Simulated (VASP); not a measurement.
# NiO2 (P-3m1) in VASP: a series of runs

Runs on NiO2. Level: PBEsol. Tasks: single point.

All numbers are computed with VASP 6.6.1; they aren't measurements. Logs are shortened: lines on timing, memory, paths and dates and some standing lists are left out, and cuts for length are marked.

### 1 The cell of the first run

It takes space group P-3m1 (No. 164, trigonal). Conventional cell: a = 2.730 Å, b = 2.730 Å, c = 5.170 Å, α = 90.00°, β = 90.00°, γ = 120.00°. Ni (site symmetry -3m) has 6 O at 1.85 Å within 2.5 Å. Within 2.5 Å of O (site symmetry 3m) lie 3 Ni at 1.85 Å and 3 O at 2.50 Å.

### 2 Single point, PBEsol (11.13 Å³/atom, c/a of the conventional cell at fixed volume 1.8933)

INCAR reads:

```
PREC     = Accurate       # precision mode
ENCUT    = 700            # plane-wave cutoff, eV
EDIFF    = 1E-6           # SCF threshold, eV
ISMEAR   = 0              # smearing method
SIGMA    = 0.05           # smearing width, eV
LREAL    = False          # projectors in reciprocal space
LASPH    = True           # aspherical terms in the spheres
NELM     = 120            # most SCF steps
ALGO     = Normal         # electronic algorithm
ISIF     = 2              # what is computed and relaxed
LWAVE    = False          # write WAVECAR
LCHARG   = False          # write CHGCAR
GGA      = PS             # functional
NBANDS   = 22             # bands
GGA_COMPAT= False
```

KPOINTS reads:

```
Automatic mesh
0
Gamma
  12 12 6
```

POSCAR reads:

```
NiO2
1.0
    2.7304424938      0.0000000000      0.0000000000
   -1.3652212469      2.3646325632      0.0000000000
    0.0000000000      0.0000000000      5.1695467736
Ni O
1 2
Direct
    0.0000000000      0.0000000000      0.5000000000
    0.6666666667      0.3333333333      0.6876599244
    0.3333333333      0.6666666667      0.3123400756
```

Potentials or basis: VASP PAW PBE potentials, release 64 (Ni_sv_GW, O).

Command:

```sh
$ cat potpaw_PBE.64/Ni_sv_GW/POTCAR potpaw_PBE.64/O/POTCAR > POTCAR
$ mpirun -np 1 vasp_std > vasp.out
```

OUTCAR:

```text
PREC = Accurate
   ENCUT = 700
   EDIFF = 1E-6
   ISMEAR = 0
   LREAL = False
   LASPH = True
   NELM = 120
   ISIF = 2
   GGA = PS

 ion  position               nearest neighbor table
   1  0.000  0.000  0.500-   2 1.85   3 1.85   3 1.85   2 1.85   2 1.85   3 1.85
   2  0.667  0.333  0.688-   1 1.85   1 1.85   1 1.85
   3  0.333  0.667  0.312-   1 1.85   1 1.85   1 1.85

  LATTYP: Found a hexagonal cell.
 ALAT       =     2.7304424938
 C/A-ratio  =     1.8933000000

  Lattice vectors:

 A1 = (   2.7304424938,   0.0000000000,   0.0000000000)
 A2 = (  -1.3652212469,   2.3646325632,   0.0000000000)
 A3 = (   0.0000000000,   0.0000000000,   5.1695467736)

Analysis of symmetry for initial positions (statically):
=====================================================================
 Subroutine PRICEL returns:
 Original cell was already a primitive cell.

 Routine SETGRP: Setting up the symmetry group for a
 hexagonal supercell.

 Subroutine GETGRP returns: Found 12 space group operations
 (whereof 12 operations were pure point group operations)
 out of a pool of 24 trial point group operations.

The static configuration has the point symmetry D_3d.

Analysis of symmetry for dynamics (positions and initial velocities):
=====================================================================
 Subroutine PRICEL returns:
 Original cell was already a primitive cell.

 Routine SETGRP: Setting up the symmetry group for a
 hexagonal supercell.

 Subroutine GETGRP returns: Found 12 space group operations
 (whereof 12 operations were pure point group operations)
 out of a pool of 24 trial point group operations.

The dynamic configuration has the point symmetry D_3d.

 Subroutine INISYM returns: Found 12 space group operations
 (whereof 12 operations are pure point group operations),
 and found     1 'primitive' translations

----------------------------------------------------------------------------------------

                                     Primitive cell

  volume of cell :      33.3771

  direct lattice vectors                    reciprocal lattice vectors
     2.730442494  0.000000000  0.000000000     0.366241004  0.211449342  0.000000000
    -1.365221247  2.364632563  0.000000000     0.000000000  0.422898684  0.000000000
     0.000000000  0.000000000  5.169546774     0.000000000  0.000000000  0.193440556

  length of vectors
     2.730442494  2.730442494  5.169546774     0.422898684  0.422898684  0.193440556

  position of ions in fractional coordinates (direct lattice)
     0.000000000  0.000000000  0.500000000
     0.666666667  0.333333333  0.687659924
     0.333333333  0.666666667  0.312340076

  ion indices of the primitive-cell ions
   primitive index   ion index
                 1           1
                 2           2
                 3           3

----------------------------------------------------------------------------------------

 KPOINTS: Automatic mesh

Automatic generation of k-mesh.
 Grid dimensions read from file:
 generate k-points for:   12   12    6

 Generating k-lattice:

  Cartesian coordinates                     Fractional coordinates (reciprocal lattice)
     0.030520084  0.017620779  0.000000000     0.083333333  0.000000000  0.000000000
     0.000000000  0.035241557  0.000000000     0.000000000  0.083333333  0.000000000
     0.000000000  0.000000000  0.032240093     0.000000000  0.000000000  0.166666667

  Length of vectors
     0.035241557  0.035241557  0.032240093

  Shift w.r.t. Gamma in fractional coordinates (k-lattice)
     0.000000000  0.000000000  0.000000000

 Subroutine IBZKPT returns following result:
 ===========================================

 Found    100 irreducible k-points:

 Following reciprocal coordinates:
            Coordinates               Weight
  0.000000  0.000000  0.000000      1.000000
  0.083333 -0.000000  0.000000      6.000000
  0.166667  0.000000  0.000000      6.000000
  0.250000  0.000000  0.000000      6.000000
  0.333333  0.000000  0.000000      6.000000
  0.416667  0.000000  0.000000      6.000000
[... 16 lines left out ...]
  0.166667  0.000000  0.166667      6.000000
  0.000000  0.166667  0.166667      6.000000
 [... further k-points ...]
   k-points           NKPTS =    100   k-points in BZ     NKDIM =    100   number of bands    NBANDS=     22
   number of dos      NEDOS =    301   number of ions     NIONS =      3
   total plane-waves  NPLWV =  27648
   dimension x,y,z NGX =    24 NGY =   24 NGZ =   48
   dimension x,y,z NGXF=    48 NGYF=   48 NGZF=   96
   ions per type =               1   2
   NGX,Y,Z   is equivalent  to a cutoff of  14.61, 14.61, 15.44 a.u.
   NGXF,Y,Z  is equivalent  to a cutoff of  29.23, 29.23, 30.87 a.u.
 SYSTEM =  unknown system
   PREC   = accura    normal or accurate (medium, high low for compatibility)
   ISTART =      0    job   : 0-new  1-cont  2-samecut
   ICHARG =      2    charge: 1-file 2-atom 10-const
   ISPIN  =      1    spin polarized calculation?
   LNONCOLLINEAR =      F non collinear calculations
   LSORBIT =      F    spin-orbit coupling
   LASPH  =      T    aspherical Exc in radial PAW
   ENCUT  =  700.0 eV  51.45 Ry    7.17 a.u.   5.89  5.89 11.15*2*pi/ulx,y,z
   NELM   =    120;   NELMIN=  2; NELMDL= -5     # of ELM steps
   EDIFF  = 0.1E-05   stopping-criterion for ELM
   LREAL  =      F    real-space projection
   EDIFFG = 0.1E-04   stopping-criterion for IOM
   NSW    =      0    number of steps for IOM
   IBRION =     -1    ionic relax: 0-MD 1-quasi-New 2-CG
   NFREE  =      0    steps in history (QN), initial steepest desc. (CG)
   ISIF   =      2    stress and relaxation
   ISYM   =      2    0-nonsym 1-usesym 2-fastsym
   POTIM  = 0.5000    time-step for ionic-motion
   TEBEG  =    0.0;   TEEND  =   0.0 temperature during run
   PSTRESS=    0.0 pullay stress
   NELECT =      30.0000    total number of electrons
   NUPDOWN=      -1.0000    fix difference up-down
   EMIN   =  10.00;   EMAX   =-10.00  energy-range for DOS
   EFERMI =   0.00;   METHOD = LEGACY
   ISMEAR =     0;   SIGMA  =   0.05  broadening in eV -4-tet -1-fermi 0-gaus
   EFERMI_NEDOS =   21; number of points for ismear=-14 and -15
   IALGO  =     38    algorithm
   IMIX   =      4    mixing-type and parameters
     AMIX     =   0.40;   BMIX     =  1.00
     AMIX_MAG =   1.60;   BMIX_MAG =  1.00
  volume/ion in A,a.u.               =      11.13        75.08
  Fermi-wavevector in a.u.,A,eV,Ry     =   1.579909  2.985596 33.961690  2.496114
  Thomas-Fermi vector in A             =   2.680217
   LORBIT       =      0    0 simple, 1 ext, 2 COOP (PROOUT), +10 PAW based schemes
   GGA     = PS    functional components
   LHFCALC =     F    Hartree Fock is set to
   AEXX    =    0.0000 exact exchange contribution
   IVDW    =     0    specifies the selected vdW correction
   LEPSILON=     F    determine dielectric tensor
   LRPA    =     F    only Hartree local field effects (RPA)
 non-spin polarized calculation
 Gauss-broadening in eV      SIGMA  =   0.05
  energy-cutoff  :      700.00
  volume of cell :       33.38
 maximum number of plane-waves:      1420
   NGX = 11   NGY = 11   NGZ = 23

 number of electron      29.9999995 magnetization

 Free energy of the ion-electron system (eV)
  ---------------------------------------------------
  ext. energy  EPLUGINS =         0.00000000
  ---------------------------------------------------
  free energy    TOTEN  =       -19.74777597 eV

  energy without entropy =      -19.74777597  energy(sigma->0) =      -19.74777597

 E-fermi :   1.5930     XC(G=0): -10.5978

 val. band max:        1.3780675119   @ k =   0.0833   0.0833   0.5000
 cond. band min:       2.5559525736   @ k =   0.2500   0.0000   0.3333
 fundamental gap:      1.1778850617
 Fermi energy:         1.5930000019

 k-point     1 :       0.0000    0.0000    0.0000
  band No.  band energies     occupation
      1    -102.5305      2.00000
      2     -63.0773      2.00000
      3     -63.0773      2.00000
      4     -62.8921      2.00000
      5     -18.3923      2.00000
      6     -15.9911      2.00000
[... 14 lines left out ...]
     21      21.9627      0.00000
     22      22.2306      0.00000

 k-point     2 :       0.0833   -0.0000    0.0000
  band No.  band energies     occupation
      1    -102.5302      2.00000
      2     -63.0820      2.00000
      3     -63.0784      2.00000
      4     -62.8916      2.00000
      5     -18.2913      2.00000
      6     -15.9885      2.00000
[... 14 lines left out ...]
     21      21.0555      0.00000
     22      22.0733      0.00000

 k-point     3 :       0.1667    0.0000    0.0000
  band No.  band energies     occupation
      1    -102.5290      2.00000
      2     -63.0947      2.00000
      3     -63.0815      2.00000
      4     -62.8897      2.00000
      5     -18.0030      2.00000
      6     -15.9848      2.00000
[... 14 lines left out ...]
     21      19.4230      0.00000
     22      21.1839      0.00000

 k-point     4 :       0.2500    0.0000    0.0000
  band No.  band energies     occupation
      1    -102.5274      2.00000
      2     -63.1120      2.00000
      3     -63.0857      2.00000
      4     -62.8872      2.00000
      5     -17.5734      2.00000
      6     -15.9910      2.00000
[... 14 lines left out ...]
     21      18.0298      0.00000
     22      20.0872      0.00000

 k-point     5 :       0.3333    0.0000    0.0000
  band No.  band energies     occupation
      1    -102.5258      2.00000
      2     -63.1293      2.00000
      3     -63.0899      2.00000
      4     -62.8846      2.00000
      5     -17.0808      2.00000
      6     -16.0241      2.00000
[... 417 lines left out ...]
 k-point    22 :       0.0000    0.0833    0.1667
  band No.  band energies     occupation
      1    -102.5302      2.00000
      2     -63.0819      2.00000
      3     -63.0784      2.00000
      4     -62.8916      2.00000
      5     -18.2839      2.00000
      6     -16.0023      2.00000
[... 14 lines left out ...]
     21      21.0901      0.00000
     22      21.8925      0.00000

 k-point    23 :       0.1667    0.0000    0.1667
  band No.  band energies     occupation
      1    -102.5291      2.00000
      2     -63.0947      2.00000
      3     -63.0815      2.00000
      4     -62.8897      2.00000
      5     -17.9963      2.00000
      6     -15.9961      2.00000
[... 14 lines left out ...]
     21      19.4223      0.00000
     22      21.2526      0.00000

 k-point    24 :       0.0000    0.1667    0.1667
  band No.  band energies     occupation
      1    -102.5290      2.00000
      2     -63.0947      2.00000
      3     -63.0815      2.00000
      4     -62.8897      2.00000
      5     -17.9958      2.00000
      6     -15.9971      2.00000
[... 14 lines left out ...]
     21      19.5073      0.00000
     22      21.1124      0.00000

 [... further k-points ...]

------------------------ aborting loop because EDIFF is reached ----------------------------------------

  FORCE on cell =-STRESS in cart. coord.  units (eV):
  Direction    XX          YY          ZZ          XY          YZ          ZX
  --------------------------------------------------------------------------------------
  -------------------------------------------------------------------------------------
  Total        1.2696979      1.2696979     -0.5758498      0.0000000      0.0000000      0.0000000
  in kB       60.9483321     60.9483321    -27.6420755      0.0000000      0.0000000      0.0000000
  external PRESSURE =      31.4181962 kB  Pullay stress =       0.0000000 kB

 VOLUME and BASIS-vectors are now :
 -----------------------------------------------------------------------------
  energy-cutoff  :      700.00
  volume of cell :       33.38
      direct lattice vectors                 reciprocal lattice vectors
     2.730442494  0.000000000  0.000000000     0.366241004  0.211449342  0.000000000
    -1.365221247  2.364632563  0.000000000     0.000000000  0.422898684  0.000000000
     0.000000000  0.000000000  5.169546774     0.000000000  0.000000000  0.193440556

 POSITION                                       TOTAL-FORCE (eV/Angst)
 -----------------------------------------------------------------------------------
      0.00000      0.00000      2.58477        -0.000000      0.000000      0.000000
      1.36522      0.78821      3.55489        -0.000000     -0.000000     -0.180284
     -0.00000      1.57642      1.61466         0.000000      0.000000      0.180284
 -----------------------------------------------------------------------------------
    total drift:                                0.000000      0.000000      0.000000

  FREE ENERGIE OF THE ION-ELECTRON SYSTEM (eV)
  ---------------------------------------------------
  free  energy   TOTEN  =       -19.7477759717 eV

  energy  without entropy=      -19.7477759717  energy(sigma->0) =      -19.74777597
```

It took 58 s on 1 thread of Intel Xeon Platinum 8488C (Sapphire Rapids), shared host; peak memory 0.27 GiB.

Results:

```
Free energy            : -19.7478 eV
Pressure               : 3.1 GPa
Largest force          : 0.180 eV/Å
Band gap on the k mesh : 1.18 eV (least direct gap 1.37 eV)
```

Forces on the atoms (eV/Å):
```
Ni   0.000  0.000  0.000
O    0.000  0.000 -0.180
O    0.000  0.000  0.180
```

Stress tensor (GPa, compression positive):
```
 6.09  0.00  0.00
 0.00  6.09  0.00
 0.00  0.00 -2.76
```

Caveat: the cell differs from its parent crystal (c/a of the conventional cell at fixed volume 1.8933); the stress differs along the axes, from -3 to 6 GPa; the PAW data sets were made with another functional, which shifts forces and pressure a little; the run has no spin polarisation. Spin polarisation is off, so any magnetic state and its effect on volume and gap are missing.

### 3 Single point, PBEsol

INCAR reads:

```
SYSTEM = NiO2
PREC = Accurate ; ENCUT = 700
EDIFF = 1E-6 ; ISMEAR = 0
SIGMA = 0.05 ; LREAL = .FALSE.
LASPH = .TRUE. ; NELM = 120
ALGO = Normal ; ISIF = 2
LWAVE = .FALSE. ; LCHARG = .FALSE.
GGA = PS ; NBANDS = 22
GGA_COMPAT = .FALSE.
```

KPOINTS reads:

```
Automatic mesh
0
G
  12 12 6
  0 0 0
```

POSCAR reads:

```
NiO2
1.0
    2.7304424938      0.0000000000      0.0000000000
   -1.3652212469      2.3646325632      0.0000000000
    0.0000000000      0.0000000000      5.1695467736
Ni O
1 2
Direct
    0.0000000000      0.0000000000      0.5000000000
    0.6666666667      0.3333333333      0.6499533987
    0.3333333333      0.6666666667      0.3500466013
```

Potentials or basis: VASP PAW PBE potentials, release 64 (Ni_sv_GW, O).

Command:

```sh
$ cat potpaw_PBE.64/Ni_sv_GW/POTCAR potpaw_PBE.64/O/POTCAR > POTCAR
$ mpirun -np 1 vasp_std > vasp.out
```

Run time: 98 s. Hardware: 1 thread of Intel Xeon Platinum 8375C at 2.90GHz (Ice Lake), shared host; peak memory 0.27 GiB.

The run converged. Its results:

| Item | Value |
| --- | --- |
| Free energy | -18.9684 eV |
| Pressure | 37.9 GPa |
| Largest force | 4.414 eV/Å |
| Band gap on the k mesh | 1.15 eV (least direct gap 1.74 eV) |

Forces in eV/Å, atoms in the order of the input:
```
Ni   0.000  0.000  0.000
O    0.000  0.000  4.414
O    0.000  0.000 -4.414
```

Stress tensor (GPa, compression positive):
```
41.02  0.00  0.00
 0.00 41.02  0.00
 0.00  0.00 31.78
```

Levels at points of the mesh, in eV from the valence-band top:
```csv
k point,band 12,band 13,band 14,band 15,band 16,band 17,band 18,band 19
"(0.00, 0.00, 0.00)",-1.96,-1.80,-1.80,-0.13,2.73,2.73,7.08,11.32
"(0.50, 0.00, 0.00)",-2.56,-2.35,-2.15,-1.22,1.62,2.66,12.43,12.50
"(0.00, 0.00, 0.50)",-2.39,-1.80,-1.80,0.00,2.74,2.74,8.17,10.50
"(0.50, 0.00, 0.50)",-2.56,-2.34,-2.01,-1.25,1.61,2.65,11.51,12.72
```

Caveat: the cell differs from its parent crystal (atoms shifted along a free coordinate, c/a of the conventional cell at fixed volume 1.8933); the stress differs along the axes, from 32 to 41 GPa; the PAW data sets were made with another functional, which shifts forces and pressure a little; the run has no spin polarisation. Spin polarisation is off, so any magnetic state and its effect on volume and gap are missing.

### 4 Single point, PBEsol

This run uses another cell than the first one, of the same volume but with other edges.

INCAR reads:

```
SYSTEM = NiO2
  ALGO = Normal
  EDIFF = 1E-6
  ENCUT = 700
  GGA = PS
  GGA_COMPAT = .FALSE.
  ISIF = 2
  ISMEAR = 0
  LASPH = .TRUE.
  LCHARG = .FALSE.
  LREAL = .FALSE.
  LWAVE = .FALSE.
  NBANDS = 22
  NELM = 120
  PREC = Accurate
  SIGMA = 0.05
```

KPOINTS reads:

```
k-points
0
G
  12 12 6
  0 0 0
```

POSCAR reads:

```
NiO2
1.0
    2.8624235356      0.0000000000      0.0000000000
   -1.4312117678      2.4789314982      0.0000000000
    0.0000000000      0.0000000000      4.7038205961
Ni O
1 2
Direct
    0.0000000000      0.0000000000      0.5000000000
    0.6666666667      0.3333333333      0.6373845568
    0.3333333333      0.6666666667      0.3626154432
```

Command:

```sh
$ cat potpaw_PBE.64/Ni_sv_GW/POTCAR potpaw_PBE.64/O/POTCAR > POTCAR
$ mpirun -np 1 vasp_std > vasp.out
```

Run time: 3.2 min. Hardware: 1 thread of AMD EPYC 7R43 (Zen 3), shared host; peak memory 0.24 GiB.

Results (log left out):

```yaml
Free_energy: -18.4959 eV
Pressure: 33.2 GPa
Largest_force: 5.005 eV/Å
Band_gap_on_the_k_mesh: 0.65 eV (least direct gap 0.98 eV)
```

Forces in eV/Å, atoms in the order of the input:
```
Ni   0.000  0.000  0.000
O    0.000  0.000  5.005
O    0.000  0.000 -5.005
```

Stress tensor (GPa, compression positive):
```
34.82  0.00  0.00
 0.00 34.82  0.00
 0.00  0.00 29.95
```

Levels at points of the mesh, in eV from the valence-band top:
```csv
k point,band 11,band 12,band 13,band 14,band 15,band 16,band 17,band 18,band 19,band 20
"(0.00, 0.00, 0.00)",-2.74,-2.38,-2.03,-2.03,-0.09,2.34,2.34,6.34,11.09,14.50
"(0.50, 0.00, 0.00)",-4.17,-2.72,-2.50,-1.62,-1.09,0.96,2.56,11.19,11.47,13.44
"(0.00, 0.00, 0.50)",-2.75,-2.75,-2.03,-2.03,0.00,2.35,2.35,7.60,10.06,13.20
"(0.50, 0.00, 0.50)",-4.12,-2.72,-2.46,-1.40,-1.11,0.93,2.54,10.08,11.95,14.25
```

Caveat: the cell differs from its parent crystal (atoms shifted along a free coordinate, c/a of the conventional cell at fixed volume 1.6433); the cell stands under pressure; the PAW data sets were made with another functional, which shifts forces and pressure a little; the run has no spin polarisation. Spin polarisation is off, so any magnetic state and its effect on volume and gap are missing.

### 5 Summary

| cell | gap on the mesh (eV) | pressure (GPa) | largest force (eV/Å) |
| --- | --- | --- | --- |
| a = 2.730, b = 2.730, c = 5.170 Å, angles 90.0, 90.0, 120.0°, 3 atoms, atomic positions A | 1.18 | 3.1 | 0.18 |
| a = 2.730, b = 2.730, c = 5.170 Å, angles 90.0, 90.0, 120.0°, 3 atoms, atomic positions B | 1.15 | 37.9 | 4.41 |
| a = 2.862, b = 2.862, c = 4.704 Å, angles 90.0, 90.0, 120.0°, 3 atoms, atomic positions C | 0.65 | 33.2 | 5.00 |

Alike in all rows: task single point; level PBEsol; potentials or basis VASP PAW PBE potentials, release 64 (Ni_sv_GW, O); no spin polarisation; k mesh 12 × 12 × 6; cutoff (eV) 700; smearing gaussian 0.05 eV.

Caveats: the PAW data sets were made with another functional, which shifts forces and pressure a little; the run has no spin polarisation; the stress differs along the axes, from -3 to 6 GPa (at least some runs); the stress differs along the axes, from 32 to 41 GPa (at least some runs); the cell stands under pressure (at least some runs).

Absolute energies hang on the potentials; compare differences alone.
